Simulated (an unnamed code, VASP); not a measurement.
## Two plane-wave programs on Ta3N

```
CELL_PARAMETERS angstrom
2.04837 -2.04835 0.00000
2.04837 2.04835 0.00000
0.00000 0.00000 8.58575
ATOMIC_POSITIONS crystal
Ta 0.50000 0.50000 0.84369
Ta 0.50000 0.50000 0.15631
Ta 0.50000 0.50000 0.50000
N 0.00000 0.00000 0.50000
```

Alike in both runs: functional PBE; k mesh 6 × 6 × 4; occupations gaussian, width 0.1 eV; no spin polarisation.

The unnamed code relaxed the structure, and its values are those at the end. VASP's run is a single point on that final structure, the one shown.

|  | VASP | unnamed code |
| --- | --- | --- |
| version | VASP 6.6.1 | unnamed code |
| potentials or method | VASP PAW PBE potentials, release 64 (Ta_sv_GW, N) | scalar-relativistic, plane waves, PAW |
| plane-wave cutoff (eV) | 700 | 420 |
| valence electrons in the cell | 44 | 44 |

VASP gave:

* gap on the k mesh at the Fermi level (eV): none
* pressure (GPa): -0.4
* rms of the force components (eV/Å): 0.013

**Question.** Which values does the unnamed code return?

**Answer.** gap on the k mesh at the Fermi level (eV): none; pressure (GPa): -0.2; rms of the force components (eV/Å): 0.010.

A gap of «none» marks a metal or a gap that the smearing closes. The functional is the same, so the differences come from potentials, cutoffs and numerics.

The k mesh is coarse, so the values compare programs but aren't converged. Neither program's run includes spin-orbit coupling.

Cost of the runs:

- unnamed code: 31 s of wall time on 1 thread of an Intel Xeon Platinum 8488C (Sapphire Rapids), started by `dft run input.yaml --threads 1 --pin off --max-ram 2560MiB --backend cpu --events-out ev --progress --plain --runs-dir out`.

Each run was timed once on a host shared with other jobs, which can slow it. The unnamed code's time covers its whole relaxation, of 12 steps. The unnamed code was a development build.
